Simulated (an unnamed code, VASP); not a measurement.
**TiTe2 in VASP and in the unnamed code**

File INCAR:

```
PREC = Accurate
ENCUT = 520
EDIFF = 1E-6
ISMEAR = 0
SIGMA = 0.1
LREAL = F
LASPH = T
NELM = 80
ALGO = Normal
ISIF = 2
LWAVE = F
LCHARG = F
GGA = PS
NBANDS = 19
```

Contents of KPOINTS:

```
Automatic mesh
0
Gamma
  15 15 8
```

File POSCAR:

```
TiTe2
1.0
    3.6598005501      0.0000000000      0.0000000000
   -1.8299002750      3.1694802492      0.0000000000
    0.0000000000      0.0000000000      6.4913070600
Ti Te
1 2
Direct
    0.0000000000      0.0000000000      0.0000000000
    0.6666666667      0.3333333333      0.3099200705
    0.3333333333      0.6666666667      0.6900799295
```

Input for the unnamed code:

```yaml
crystal:
  lattice:
    - [3.6598005501, 0.0, 0.0]
    - [-1.829900275, 3.1694802492, 0.0]
    - [0.0, 0.0, 6.49130706]
  atoms:
    - { symbol: Ti, position: [0.0, 0.0, 0.0] }
    - { symbol: Te, position: [0.6666666667, 0.3333333333, 0.3099200705] }
    - { symbol: Te, position: [0.3333333333, 0.6666666667, 0.6900799295] }
basis:
  ecutwfc: 420
kpoints:
  mp_grid: { grid: [15, 15, 8] }
hamiltonian:
  xc: pbesol
scf:
  occupations: { method: gaussian, width: 0.1 }
output:
  forces: true
  stress: true
  eigenvalues: true
```

Alike in both runs: task single point; functional PBEsol; k mesh 15 × 15 × 8; occupations gaussian, width 0.1 eV; no spin polarisation.

```csv
,VASP,unnamed code
version,VASP 6.6.1,unnamed code
potentials or method,"VASP PAW PBE potentials, release 64 (Ti_sv, Te)","scalar-relativistic, plane waves, PAW"
plane-wave cutoff (eV),520,420
valence electrons in the cell,24,44
```

```tsv
	VASP	unnamed code	unnamed code less VASP
gap on the k mesh at the Fermi level (eV)	none	none	-
pressure (GPa)	-5.7	-5.7	-0.06
traceless stress, the component that is largest in VASP (GPa)	-5.30	-5.34	-0.040
rms of the force components (eV/Å)	1.108	1.116	+0.0074
```

VASP's potentials were made for PBE, not for PBEsol. Atom by atom the forces differ by 0.007 eV/Å (rms over components). A gap of «none» marks a metal or a gap that the smearing closes. VASP's potentials hold 24 valence electrons a cell and the unnamed code's 44, so a difference there can come from the potentials and not from the codes.

Spin-orbit coupling is off throughout.

Cost of the runs:

- unnamed code: 18 s of wall time on 1 thread (processor not recorded), started by `dft run input.yaml --threads 1 --pin off --max-ram 1331MiB --backend cpu --events-out ev --progress --plain --runs-dir out`.

Each run was timed once on a shared host, so it is rough. A run may also have computed things that aren't shown. The unnamed code was a development build.
